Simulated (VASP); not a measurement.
# Cd2C (P6/mmm) in VASP: single point with PBE

Aim: the single point of Cd2C with PBE.

Program: VASP 6.6.1. These are calculated values, not measurements. Logs are shortened: lines on timing, memory, paths and dates and some standing lists are left out, and cuts for length are marked.

### 1 The cell of the first run

Symmetry: P6/mmm, No. 191, hexagonal system. Conventional cell: a = 4.677 Å, b = 4.677 Å, c = 3.004 Å, α = 90.00°, β = 90.00°, γ = 120.00°. Cd (site symmetry -6m2) has 5 Cd at 2.70 to 3.00 Å and 3 C at 2.70 Å within 3.6 Å. C (site symmetry 6/mmm) has 6 Cd at 2.70 Å and 2 C at 3.00 Å within 3.6 Å.

The cell was generated, and may not be a known phase.

### 2 Single point, PBE

INCAR

```
SYSTEM = Cd2C
ALGO     = Normal         ! electronic algorithm
EDIFF    = 1E-6           ! SCF threshold, eV
ENCUT    = 700            ! plane-wave cutoff, eV
GGA      = PE             ! functional
GGA_COMPAT= .FALSE.      
ISIF     = 2              ! what is computed and relaxed
ISMEAR   = 0              ! smearing method
LASPH    = .TRUE.         ! aspherical terms in the spheres
LCHARG   = .FALSE.        ! write CHGCAR
LREAL    = .FALSE.        ! projectors in reciprocal space
LWAVE    = .FALSE.        ! write WAVECAR
NBANDS   = 29             ! bands
NELM     = 120            ! most SCF steps
PREC     = Accurate       ! precision mode
SIGMA    = 0.1            ! smearing width, eV
```

KPOINTS

```
k-points
0
G
  12 12 16
  0 0 0
```

POSCAR

```
Cd2C
1.0
    4.6774886544      0.0000000000      0.0000000000
   -2.3387443272      4.0508240006      0.0000000000
    0.0000000000      0.0000000000      3.0038502005
Cd C
2 1
Direct
    0.3333333333      0.6666666667      0.5000000000
    0.6666666667      0.3333333333      0.5000000000
    0.0000000000      0.0000000000      0.5000000000
```

Potentials or basis: VASP PAW PBE potentials, release 64 (Cd_sv_GW, C).

On the command line:

```
$ cat potpaw_PBE.64/Cd_sv_GW/POTCAR potpaw_PBE.64/C/POTCAR > POTCAR
$ mpirun -np 1 vasp_std > vasp.out
```

OUTCAR:

```text
SYSTEM = Cd2C
   EDIFF = 1E-6
   ENCUT = 700
   GGA = PE
   ISIF = 2
   ISMEAR = 0
   LASPH = .TRUE.
   LREAL = .FALSE.
   NELM = 120
   PREC = Accurate

 ion  position               nearest neighbor table
   1  0.333  0.667  0.500-
   2  0.667  0.333  0.500-
   3  0.000  0.000  0.500-

  LATTYP: Found a hexagonal cell.
 ALAT       =     4.6774886544
 C/A-ratio  =     0.6421929421

  Lattice vectors:

 A1 = (   4.6774886544,   0.0000000000,   0.0000000000)
 A2 = (  -2.3387443272,   4.0508240006,   0.0000000000)
 A3 = (   0.0000000000,   0.0000000000,   3.0038502005)

Analysis of symmetry for initial positions (statically):
=====================================================================
 Subroutine PRICEL returns:
 Original cell was already a primitive cell.

 Routine SETGRP: Setting up the symmetry group for a
 hexagonal supercell.

 Subroutine GETGRP returns: Found 24 space group operations
 (whereof 24 operations were pure point group operations)
 out of a pool of 24 trial point group operations.

The static configuration has the point symmetry D_6h.

Analysis of symmetry for dynamics (positions and initial velocities):
=====================================================================
 Subroutine PRICEL returns:
 Original cell was already a primitive cell.

 Routine SETGRP: Setting up the symmetry group for a
 hexagonal supercell.

 Subroutine GETGRP returns: Found 24 space group operations
 (whereof 24 operations were pure point group operations)
 out of a pool of 24 trial point group operations.

The dynamic configuration has the point symmetry D_6h.

 Subroutine INISYM returns: Found 24 space group operations
 (whereof 24 operations are pure point group operations),
 and found     1 'primitive' translations

----------------------------------------------------------------------------------------

                                     Primitive cell

  volume of cell :      56.9160

  direct lattice vectors                    reciprocal lattice vectors
     4.677488654  0.000000000  0.000000000     0.213789936  0.123431677  0.000000000
    -2.338744327  4.050824001  0.000000000     0.000000000  0.246863354  0.000000000
     0.000000000  0.000000000  3.003850201     0.000000000  0.000000000  0.332906082

[... 72 lines left out ...]
   ions per type =               2   1
   NGX,Y,Z   is equivalent  to a cutoff of  14.22, 14.22, 15.50 a.u.
   NGXF,Y,Z  is equivalent  to a cutoff of  28.43, 28.43, 30.99 a.u.
 SYSTEM =  Cd2C
   PREC   = accura    normal or accurate (medium, high low for compatibility)
   ISTART =      0    job   : 0-new  1-cont  2-samecut
   ICHARG =      2    charge: 1-file 2-atom 10-const
   ISPIN  =      1    spin polarized calculation?
   LNONCOLLINEAR =      F non collinear calculations
   LSORBIT =      F    spin-orbit coupling
   LASPH  =      T    aspherical Exc in radial PAW
   ENCUT  =  700.0 eV  51.45 Ry    7.17 a.u.  10.09 10.09  6.48*2*pi/ulx,y,z
   NELM   =    120;   NELMIN=  2; NELMDL= -5     # of ELM steps
   EDIFF  = 0.1E-05   stopping-criterion for ELM
   LREAL  =      F    real-space projection
[... 7 lines left out ...]
   TEBEG  =    0.0;   TEEND  =   0.0 temperature during run
   PSTRESS=    0.0 pullay stress
   NELECT =      44.0000    total number of electrons
   NUPDOWN=      -1.0000    fix difference up-down
   EMIN   =  10.00;   EMAX   =-10.00  energy-range for DOS
   EFERMI =   0.00;   METHOD = LEGACY
   ISMEAR =     0;   SIGMA  =   0.10  broadening in eV -4-tet -1-fermi 0-gaus
   EFERMI_NEDOS =   21; number of points for ismear=-14 and -15
   IALGO  =     38    algorithm
   IMIX   =      4    mixing-type and parameters
     AMIX     =   0.40;   BMIX     =  1.00
     AMIX_MAG =   1.60;   BMIX_MAG =  1.00
  volume/ion in A,a.u.               =      18.97       128.03
  Fermi-wavevector in a.u.,A,eV,Ry     =   1.502499  2.839312 30.715206  2.257504
  Thomas-Fermi vector in A             =   2.613732
   LORBIT       =      0    0 simple, 1 ext, 2 COOP (PROOUT), +10 PAW based schemes
   GGA     = PE    functional components
   LHFCALC =     F    Hartree Fock is set to
   AEXX    =    0.0000 exact exchange contribution
   IVDW    =     0    specifies the selected vdW correction
   LEPSILON=     F    determine dielectric tensor
   LRPA    =     F    only Hartree local field effects (RPA)
 non-spin polarized calculation
 Gauss-broadening in eV      SIGMA  =   0.10
  energy-cutoff  :      700.00
  volume of cell :       56.92
 maximum number of plane-waves:      2424
   NGX = 21   NGY = 21   NGZ = 13

 number of electron      44.0000003 magnetization

 Free energy of the ion-electron system (eV)
  ---------------------------------------------------
  ext. energy  EPLUGINS =         0.00000000
  ---------------------------------------------------
  free energy    TOTEN  =        -5.67485287 eV

  energy without entropy =       -5.66742216  energy(sigma->0) =       -5.67113751

 E-fermi :   5.0395     XC(G=0): -10.7945

 val. band max:        5.0282553129   @ k =   0.0833   0.0000   0.3750
 cond. band min:       5.0410800735   @ k =   0.3333   0.1667   0.1875
 fundamental gap:      0.0128247607
 Fermi energy:         5.0395091909

 k-point     1 :       0.0000    0.0000    0.0000
  band No.  band energies     occupation
      1     -97.9785      2.00000
      2     -97.9648      2.00000
      3     -59.0480      2.00000
      4     -59.0393      2.00000
      5     -59.0393      2.00000
      6     -59.0336      2.00000
[... 757 lines left out ...]
     28      14.7224      0.00000
     29      15.0039      0.00000

 [... further k-points ...]

------------------------ aborting loop because EDIFF is reached ----------------------------------------

  FORCE on cell =-STRESS in cart. coord.  units (eV):
  Direction    XX          YY          ZZ          XY          YZ          ZX
  --------------------------------------------------------------------------------------
  -------------------------------------------------------------------------------------
  Total       -0.0250276     -0.0250276     -0.0185680     -0.0000000      0.0000000      0.0000000
  in kB       -0.7045233     -0.7045233     -0.5226870     -0.0000000      0.0000000      0.0000000
  external PRESSURE =      -0.6439112 kB  Pullay stress =       0.0000000 kB

 VOLUME and BASIS-vectors are now :
 -----------------------------------------------------------------------------
  energy-cutoff  :      700.00
  volume of cell :       56.92
      direct lattice vectors                 reciprocal lattice vectors
     4.677488654  0.000000000  0.000000000     0.213789936  0.123431677  0.000000000
    -2.338744327  4.050824001  0.000000000     0.000000000  0.246863354  0.000000000
     0.000000000  0.000000000  3.003850201     0.000000000  0.000000000  0.332906082

 POSITION                                       TOTAL-FORCE (eV/Angst)
 -----------------------------------------------------------------------------------
     -0.00000      2.70055      1.50193         0.000000      0.000000      0.000000
      2.33874      1.35027      1.50193        -0.000000     -0.000000     -0.000000
      0.00000      0.00000      1.50193         0.000000      0.000000     -0.000000
 -----------------------------------------------------------------------------------
    total drift:                               -0.000000      0.000000      0.000000

  FREE ENERGIE OF THE ION-ELECTRON SYSTEM (eV)
  ---------------------------------------------------
  free  energy   TOTEN  =        -5.6748528698 eV

  energy  without entropy=       -5.6674221571  energy(sigma->0) =       -5.67113751
```

OSZICAR:

```text
N       E                     dE             d eps       ncg     rms          rms(c)
DAV:   1     0.120909690529E+04    0.12091E+04   -0.30297E+04 10126   0.254E+03
DAV:   2     0.131545271250E+03   -0.10776E+04   -0.10168E+04  9918   0.919E+02
DAV:   3     0.512383772400E+00   -0.13103E+03   -0.12770E+03 15576   0.394E+02
DAV:   4    -0.661754854561E+01   -0.71299E+01   -0.70791E+01 14516   0.122E+02
DAV:   5    -0.706715215472E+01   -0.44960E+00   -0.44951E+00 14938   0.267E+01    0.241E+01
DAV:   6    -0.594719228845E+01    0.11200E+01   -0.12543E+01 15666   0.300E+01    0.274E+01
DAV:   7    -0.571036982511E+01    0.23682E+00   -0.88212E-01 14113   0.879E+00    0.182E+01
DAV:   8    -0.569382315539E+01    0.16547E-01   -0.43487E-01 13831   0.650E+00    0.160E+00
DAV:   9    -0.567502783943E+01    0.18795E-01   -0.69584E-02 15453   0.246E+00    0.414E-01
DAV:  10    -0.567498106278E+01    0.46777E-04   -0.56393E-03 12834   0.505E-01    0.172E-01
DAV:  11    -0.567484979496E+01    0.13127E-03   -0.90407E-04 15820   0.287E-01    0.317E-02
DAV:  12    -0.567485381982E+01   -0.40249E-05   -0.38873E-05 13281   0.754E-02    0.180E-02
DAV:  13    -0.567485286983E+01    0.94999E-06   -0.24203E-06 10339   0.232E-02
   1 F= -.56748529E+01 E0= -.56711375E+01  d E =-.743071E-02
```

Wall time 6.6 min (1 thread of Intel Xeon Platinum 8488C (Sapphire Rapids), shared host); peak memory 0.54 GiB.

Results:

```yaml
Free_energy: -5.6749 eV
Pressure: -0.1 GPa
Band_gap_on_the_k_mesh: zero (bands 22 and 23 overlap by 2.24 eV)
```

Levels at points of the mesh, in eV from the Fermi level:
```tsv
k point	band 18	band 19	band 20	band 21	band 22	band 23	band 24	band 25	band 26	band 27
(0.00, 0.00, 0.00)	-8.33	-8.33	-4.22	-0.84	-0.84	1.64	1.64	1.79	2.55	10.18
(0.50, 0.00, 0.00)	-8.27	-8.21	-6.19	-2.86	-2.17	2.01	2.34	4.85	6.12	9.26
(0.00, 0.00, 0.50)	-7.94	-7.55	-3.57	-0.53	0.04	0.04	1.26	4.78	4.78	4.92
(0.50, 0.00, 0.50)	-7.98	-7.42	-2.96	-1.73	-1.37	-0.38	1.65	2.16	4.20	7.45
```
